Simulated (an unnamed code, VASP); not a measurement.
# One calculation of SrNb, two programs

```
Sr Nb
1.0
     3.78742    0.00000    0.00000
    -1.89371    3.28000    0.00000
     0.00000    0.00000   15.85262
Sr Nb
3 3
Cartesian
  0.0000 0.0000 3.6494
  1.8937 1.0933 0.0000
  0.0000 0.0000 12.2032
  0.0000 0.0000 7.9263
  1.8937 1.0933 6.3601
  1.8937 1.0933 9.4925
```

Change from the starting cell: species swapped into the LiMg type (P-6m2, No. 187).

Alike in both runs: task single point; functional PBE; k mesh 6 × 6 × 1; occupations gaussian, width 0.1 eV; collinear spin.

```csv
,VASP,unnamed code
version,VASP 6.6.1,unnamed code
potentials or method,"VASP PAW PBE potentials, release 64 (Sr_sv, Nb_sv)","scalar-relativistic, plane waves, PAW"
plane-wave cutoff (eV),520,420
valence electrons in the cell,69,69
```

```csv
,VASP,unnamed code,unnamed code less VASP
gap on the k mesh at the Fermi level (eV),none,none,-
pressure (GPa),-0.1,-0.1,+0.03
"traceless stress, the component that is largest in VASP (GPa)",-0.30,-0.30,+0.004
rms of the force components (eV/Å),0.037,0.032,-0.0046
net moment per atom (μB),0.16,0.16,0.000
size of the moment on the site where the two differ most (μB),0.07,0.10,+0.035
```

Site moments also hang on the region over which each program counts them. Atom by atom the forces differ by 0.006 eV/Å (rms over components). A gap of «none» marks a metal or a gap that the smearing closes. The unnamed code's warnings: seeded moment not kept.

The k mesh is coarse, so the values compare programs but aren't converged.

How long it took:

- unnamed code: 40 s of wall time on 1 thread of an Arm Neoverse N1, started by `dft run input.yaml --threads 1 --pin off --max-ram 2560MiB --backend cpu --events-out ev --progress --plain --runs-dir out`.

Each time is that of a single run on a host shared with other jobs, which can slow it. A time includes anything else that the run computed. The unnamed code was a development build. These times show the scale of the cost.
